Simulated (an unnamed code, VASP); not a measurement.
## Hf4Te: VASP beside the unnamed code

```
Hf Te
1.0
     4.79470    0.00000    0.00000
    -2.39735    4.15234    0.00000
     0.00000    0.00000    8.49638
Hf Te
4 1
Direct
  0.33333 0.66667 0.50000
  0.66667 0.33333 0.50000
  0.00000 0.00000 0.67908
  0.00000 0.00000 0.32092
  0.00000 0.00000 0.00000
```

Alike in both runs: functional PBE; k mesh 6 × 6 × 2; occupations gaussian, width 0.1 eV; no spin polarisation.

The unnamed code relaxed the structure, and its values are those at the end. VASP's run is a single point on that final structure, the one shown.

|  | VASP | unnamed code |
| --- | --- | --- |
| version | VASP 6.6.1 | unnamed code |
| potentials or method | VASP PAW PBE potentials, release 64 (Hf_pv, Te) | scalar-relativistic, plane waves, PAW |
| plane-wave cutoff (eV) | 520 | 420 |
| valence electrons in the cell | 46 | 120 |

|  | VASP | unnamed code | unnamed code less VASP |
| --- | --- | --- | --- |
| gap on the k mesh at the Fermi level (eV) | none | none | - |
| pressure (GPa) | -0.1 | 0.1 | +0.22 |
| rms of the force components (eV/Å) | 0.013 | 0.001 | -0.0115 |

A gap of «none» marks a metal or a gap that the smearing closes. VASP's potentials hold 46 valence electrons a cell and the unnamed code's 120, so a difference there can come from the potentials and not from the codes.

The k mesh is coarse, so the values compare programs but aren't converged. Neither program's run includes spin-orbit coupling.

Cost of the runs:

|  | VASP | unnamed code |
| --- | --- | --- |
| wall time | not given | 96 s |
| run on | 1 core | 1 thread |
| processor | Intel Xeon Platinum 8488C (Sapphire Rapids) | Arm Neoverse V2 |
| launch command | `mpirun -np 1 vasp_std > vasp.out` | `dft run input.yaml --threads 1 --pin off --max-ram 2560MiB --backend cpu --events-out ev --progress --plain --runs-dir out` |

Each run was timed once on a host shared with other jobs, which can slow it. The unnamed code's time covers its whole relaxation, of 9 steps. The unnamed code was a development build.
